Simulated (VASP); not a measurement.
# BaTiO3 (P4/mmm) in VASP: single point with LDA

Aim: the single point of BaTiO3 with LDA.

Everything below comes from runs of VASP 6.6.1. Logs are shortened: lines on timing, memory, paths and dates and some standing lists are left out, and cuts for length are marked.

## Step 1: The cell of the first run

Symmetry: P4/mmm, No. 123, tetragonal system. The conventional cell has a = 4.006 Å, b = 4.006 Å, c = 4.106 Å, α = 90.00°, β = 90.00°, γ = 90.00°. Within 3.7 Å of Ba (site symmetry 4/mmm) lie 12 O at 2.83 to 2.87 Å and 8 Ti at 3.50 Å. Ti (site symmetry 4/mmm) has 6 O at 2.00 to 2.05 Å within 2.7 Å. O (site symmetry mmm) has 2 Ti at 2.00 Å within 2.7 Å. O (site symmetry 4/mmm) has 2 Ti at 2.05 Å within 2.7 Å.

## Step 2: Single point, LDA

Contents of INCAR:

```
SYSTEM = BaTiO3
PREC     = Accurate       ! precision mode
ENCUT    = 1340           ! plane-wave cutoff, eV
EDIFF    = 1E-6           ! SCF threshold, eV
ISMEAR   = -1             ! smearing method
SIGMA    = 0.02           ! smearing width, eV
LREAL    = .False.        ! projectors in reciprocal space
LASPH    = .True.         ! aspherical terms in the spheres
NELM     = 120            ! most SCF steps
ALGO     = Normal         ! electronic algorithm
ISIF     = 2              ! what is computed and relaxed
LWAVE    = .False.        ! write WAVECAR
LCHARG   = .False.        ! write CHGCAR
NBANDS   = 28             ! bands
GGA_COMPAT= .False.
```

Contents of KPOINTS:

```
Automatic mesh
0
Gamma
  6 6 6
  0 0 0
```

Contents of POSCAR:

```
BaTiO3
1.0
    4.0060000000      0.0000000000      0.0000000000
    0.0000000000      4.0060000000      0.0000000000
    0.0000000000      0.0000000000      4.1061500000
Ba Ti O
1 1 3
Direct
    0.5000000000      0.5000000000      0.5000000000
    0.0000000000      0.0000000000      0.0000000000
    0.5000000000      0.0000000000      0.0000000000
    0.0000000000      0.5000000000      0.0000000000
    0.0000000000      0.0000000000      0.5000000000
```

Potentials or basis: VASP PAW LDA potentials, release 64 (Ba_sv, Ti_sv, O_h).

Started as:

```
$ cat potpaw_LDA.64/Ba_sv/POTCAR potpaw_LDA.64/Ti_sv/POTCAR potpaw_LDA.64/O_h/POTCAR > POTCAR
$ mpirun -np 1 vasp_std > vasp.out
```

OUTCAR:

```text
SYSTEM = BaTiO3
   PREC = Accurate
   ENCUT = 1340
   EDIFF = 1E-6
   ISMEAR = -1
   LREAL = .False.
   LASPH = .True.
   NELM = 120
   ISIF = 2

 ion  position               nearest neighbor table
   1  0.500  0.500  0.500-   5 2.83   5 2.83   5 2.83   5 2.83   4 2.87   3 2.87   4 2.87   3 2.87
                             4 2.87   3 2.87   4 2.87   3 2.87   2 3.50   2 3.50   2 3.50   2 3.50
   2  0.000  0.000  0.000-   3 2.00   4 2.00   4 2.00   3 2.00   5 2.05   5 2.05   1 3.50   1 3.50
                             1 3.50   1 3.50   1 3.50   1 3.50   1 3.50   1 3.50
   3  0.500  0.000  0.000-   2 2.00   2 2.00   1 2.87   1 2.87   1 2.87   1 2.87
   4  0.000  0.500  0.000-   2 2.00   2 2.00   1 2.87   1 2.87   1 2.87   1 2.87
   5  0.000  0.000  0.500-   2 2.05   2 2.05   1 2.83   1 2.83   1 2.83   1 2.83

  LATTYP: Found a simple tetragonal cell.
 ALAT       =     4.0060000000
 C/A-ratio  =     1.0250000000

  Lattice vectors:

 A1 = (   4.0060000000,   0.0000000000,   0.0000000000)
 A2 = (   0.0000000000,   4.0060000000,   0.0000000000)
 A3 = (   0.0000000000,   0.0000000000,   4.1061500000)

Analysis of symmetry for initial positions (statically):
=====================================================================
 Subroutine PRICEL returns:
 Original cell was already a primitive cell.

 Routine SETGRP: Setting up the symmetry group for a
 simple tetragonal supercell.

 Subroutine GETGRP returns: Found 16 space group operations
 (whereof 16 operations were pure point group operations)
 out of a pool of 16 trial point group operations.

The static configuration has the point symmetry D_4h.

Analysis of symmetry for dynamics (positions and initial velocities):
=====================================================================
 Subroutine PRICEL returns:
 Original cell was already a primitive cell.

 Routine SETGRP: Setting up the symmetry group for a
 simple tetragonal supercell.

 Subroutine GETGRP returns: Found 16 space group operations
 (whereof 16 operations were pure point group operations)
 out of a pool of 16 trial point group operations.

The dynamic configuration has the point symmetry D_4h.

 Subroutine INISYM returns: Found 16 space group operations
 (whereof 16 operations are pure point group operations),
 and found     1 'primitive' translations

----------------------------------------------------------------------------------------

                                     Primitive cell

[... 97 lines left out ...]
   LREAL  =      F    real-space projection
   EDIFFG = 0.1E-04   stopping-criterion for IOM
   NSW    =      0    number of steps for IOM
   IBRION =     -1    ionic relax: 0-MD 1-quasi-New 2-CG
   NFREE  =      0    steps in history (QN), initial steepest desc. (CG)
   ISIF   =      2    stress and relaxation
   ISYM   =      2    0-nonsym 1-usesym 2-fastsym
   POTIM  = 0.5000    time-step for ionic-motion
   TEBEG  =    0.0;   TEEND  =   0.0 temperature during run
   PSTRESS=    0.0 pullay stress
   NELECT =      40.0000    total number of electrons
   NUPDOWN=      -1.0000    fix difference up-down
   EMIN   =  10.00;   EMAX   =-10.00  energy-range for DOS
   EFERMI =   0.00;   METHOD = LEGACY
   ISMEAR =    -1;   SIGMA  =   0.02  broadening in eV -4-tet -1-fermi 0-gaus
   EFERMI_NEDOS =   21; number of points for ismear=-14 and -15
   IALGO  =     38    algorithm
   IMIX   =      4    mixing-type and parameters
     AMIX     =   0.40;   BMIX     =  1.00
     AMIX_MAG =   1.60;   BMIX_MAG =  1.00
  volume/ion in A,a.u.               =      13.18        88.94
  Fermi-wavevector in a.u.,A,eV,Ry     =   1.386147  2.619438 26.142278  1.921403
  Thomas-Fermi vector in A             =   2.510490
   LORBIT       =      0    0 simple, 1 ext, 2 COOP (PROOUT), +10 PAW based schemes
   GGA     = CA    functional components
   LHFCALC =     F    Hartree Fock is set to
   AEXX    =    0.0000 exact exchange contribution
   IVDW    =     0    specifies the selected vdW correction
   LEPSILON=     F    determine dielectric tensor
   LRPA    =     F    only Hartree local field effects (RPA)
 non-spin polarized calculation
  energy-cutoff  :     1340.00
  volume of cell :       65.90
 maximum number of plane-waves:      7396
 NGX is ok and might be reduce to    48

 number of electron      39.9999996 magnetization

 Free energy of the ion-electron system (eV)
  ---------------------------------------------------
  ext. energy  EPLUGINS =         0.00000000
  ---------------------------------------------------
  free energy    TOTEN  =       -44.01950711 eV

  energy without entropy =      -44.01950711  energy(sigma->0) =      -44.01950711

 E-fermi :   4.0894     XC(G=0): -11.6027

 val. band max:        3.6961140200   @ k =   0.5000   0.5000   0.5000
 cond. band min:       5.2574606012   @ k =   0.0000   0.0000   0.0000
 fundamental gap:      1.5613465812
 Fermi energy:         4.0893507414

 k-point     1 :       0.0000    0.0000    0.0000
  band No.  band energies     occupation
      1     -52.3327      2.00000
      2     -28.9352      2.00000
      3     -28.9352      2.00000
      4     -28.9262      2.00000
      5     -21.0531      2.00000
      6     -12.8672      2.00000
[... 733 lines left out ...]
     27      11.6014      0.00000
     28      12.8648      0.00000

 [... further k-points ...]

------------------------ aborting loop because EDIFF is reached ----------------------------------------

  FORCE on cell =-STRESS in cart. coord.  units (eV):
  Direction    XX          YY          ZZ          XY          YZ          ZX
  --------------------------------------------------------------------------------------
  -------------------------------------------------------------------------------------
  Total       -3.9997894     -3.9997894     -5.6117930      0.0000000      0.0000000      0.0000000
  in kB      -97.2503138    -97.2503138   -136.4443411      0.0000000      0.0000000      0.0000000
  external PRESSURE =    -110.3149896 kB  Pullay stress =       0.0000000 kB

 VOLUME and BASIS-vectors are now :
 -----------------------------------------------------------------------------
  energy-cutoff  :     1340.00
  volume of cell :       65.90
      direct lattice vectors                 reciprocal lattice vectors
     4.006000000  0.000000000  0.000000000     0.249625562  0.000000000  0.000000000
     0.000000000  4.006000000  0.000000000     0.000000000  0.249625562  0.000000000
     0.000000000  0.000000000  4.106150000     0.000000000  0.000000000  0.243537133

 POSITION                                       TOTAL-FORCE (eV/Angst)
 -----------------------------------------------------------------------------------
      2.00300      2.00300      2.05308         0.000000      0.000000      0.000000
      0.00000      0.00000      0.00000         0.000000      0.000000      0.000000
      2.00300      0.00000      0.00000         0.000000      0.000000      0.000000
      0.00000      2.00300      0.00000         0.000000      0.000000      0.000000
      0.00000      0.00000      2.05308         0.000000      0.000000      0.000000
 -----------------------------------------------------------------------------------
    total drift:                                0.000000      0.000000      0.000000

  FREE ENERGIE OF THE ION-ELECTRON SYSTEM (eV)
  ---------------------------------------------------
  free  energy   TOTEN  =       -44.0195071143 eV

  energy  without entropy=      -44.0195071143  energy(sigma->0) =      -44.01950711
```

stdout:

```text
POSCAR found type information on POSCAR BaTiO
 POSCAR found :  3 types and       5 ions
 scaLAPACK will be used
 LDA part: xc-table for (Slater(with rela. corr.)+CA(PZ))
 , standard interpolation
 POSCAR, INCAR and KPOINTS ok, starting setup
 FFT: planning ... GRIDC
 FFT: planning ... GRID_SOFT
 FFT: planning ... GRID
 WAVECAR not read
 entering main loop
```

Run time: 3 min. Hardware: 1 thread of Intel Xeon Platinum 8488C (Sapphire Rapids), shared host; peak memory 0.5 GiB.

What came out:

```
Free energy            : -44.0195 eV
Pressure               : -11.0 GPa
Band gap on the k mesh : 1.56 eV (least direct gap 1.75 eV)
```

Levels at points of the mesh, in eV from the valence-band top:
```
           k point  band 16  band 17  band 18  band 19  band 20  band 21  band 22  band 23  band 24  band 25
(0.00, 0.00, 0.00)    -1.07    -1.07    -0.22    -0.19    -0.19     1.56     1.56     1.60     3.63     3.82
(0.50, 0.00, 0.00)    -1.95    -1.95    -1.91    -0.78    -0.74     1.72     3.35     3.37     3.68     5.72
(0.50, 0.50, 0.00)    -2.80    -1.76    -0.78    -0.78    -0.07     3.36     3.36     3.79     4.38     7.57
(0.00, 0.00, 0.50)    -1.92    -1.69    -1.69    -0.74    -0.74     1.74     3.16     3.16     3.83     5.59
(0.50, 0.00, 0.50)    -2.57    -1.78    -0.99    -0.98    -0.16     3.17     3.37     3.66     4.62     7.27
(0.50, 0.50, 0.50)    -2.39    -2.39    -0.05    -0.05     0.00     3.91     3.91     4.02     6.45     6.45
```

Caveat: the cell stands under tension; spin-orbit coupling is left out, which moves the levels of the heavy elements.
